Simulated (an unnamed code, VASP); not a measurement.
**Pt: VASP beside the unnamed code**

POSCAR

```
Pt
1.0
    0.0000000000      1.9089525000      2.0068475000
    1.9089525000      0.0000000000      2.0068475000
    1.9089525000      1.9089525000      0.0000000000
Pt
1
Direct
    0.0000000000      0.0000000000      0.0000000000
```

The input INCAR.step1:

```
SYSTEM = Pt
  PREC = Accurate
  ENCUT = 520
  ISMEAR = 0
  SIGMA = 0.15
  LREAL = .FALSE.
  LASPH = .TRUE.
  NELM = 80
  NBANDS = 11
  GGA = PE
  ALGO = Normal
  EDIFF = 1E-4
  LWAVE = .TRUE.
  LCHARG = .FALSE.
```

Contents of INCAR.step2:

```
SYSTEM = Pt
  PREC = Accurate
  ENCUT = 520
  EDIFF = 1E-7
  ISMEAR = 0
  SIGMA = 0.15
  LREAL = .FALSE.
  LASPH = .TRUE.
  NELM = 80
  ALGO = Normal
  ISIF = 2
  LWAVE = .FALSE.
  LCHARG = .FALSE.
  METAGGA = R2SCAN
  LMIXTAU = .TRUE.
  NBANDS = 11
  ISTART = 1
```

Contents of KPOINTS:

```
regular mesh
0
G
  20 20 20
  0 0 0
```

Input for the unnamed code:

```yaml
crystal:
  lattice:
    - [0.0, 1.9089525, 2.0068475]
    - [1.9089525, 0.0, 2.0068475]
    - [1.9089525, 1.9089525, 0.0]
  atoms:
    - { symbol: Pt, position: [0.0, 0.0, 0.0] }
basis:
  ecutwfc: 500
kpoints:
  mp_grid: { grid: [20, 20, 20] }
hamiltonian:
  xc: r2scan
scf:
  occupations: { method: gaussian, width: 0.15 }
output:
  forces: true
  stress: true
  eigenvalues: true
```

Change from the starting cell: strain -0.025 along x and y, +0.025 along z, atoms carried along.

Alike in both runs: task single point; functional r2SCAN; k mesh 20 × 20 × 20; occupations gaussian, width 0.15 eV; no spin polarisation.

```csv
,VASP,unnamed code
version,VASP 6.6.1,unnamed code
potentials or method,"VASP PAW PBE potentials, release 64 (Pt)","scalar-relativistic, plane waves, PAW"
plane-wave cutoff (eV),520,500
valence electrons in the cell,10,18
```

VASP gave:

* gap on the k mesh at the Fermi level (eV): none
* pressure (GPa): 15.0
* traceless stress, the component that is largest in VASP (GPa): -4.44

**Question.** Estimate the unnamed code's values.

**Answer.** gap on the k mesh at the Fermi level (eV): none; pressure (GPa): 14.1; traceless stress, the component that is largest in VASP (GPa): -4.38.

VASP's potentials were made for PBE, not for r2SCAN. A gap of «none» marks a metal or a gap that the smearing closes. VASP's potentials hold 10 valence electrons a cell and the unnamed code's 18, so a difference there can come from the potentials and not from the codes.

Spin-orbit coupling is off throughout.

How long it took:

|  | VASP | unnamed code |
| --- | --- | --- |
| wall time | not given | 14 s |
| run on | 1 core | 1 thread |
| processor | Intel Xeon Platinum 8488C (Sapphire Rapids) | Intel Xeon Platinum 8259CL (Skylake/Cascade Lake) |
| launch command | `mpirun -np 1 vasp_std > vasp.out` | `dft run input.yaml --threads 1 --pin off --max-ram 2560MiB --backend cpu --events-out ev --progress --plain --runs-dir out` |

Each run was timed once on a host shared with other jobs, which can slow it. A time includes anything else that the run computed. The unnamed code was a development build. These times show the scale of the cost.
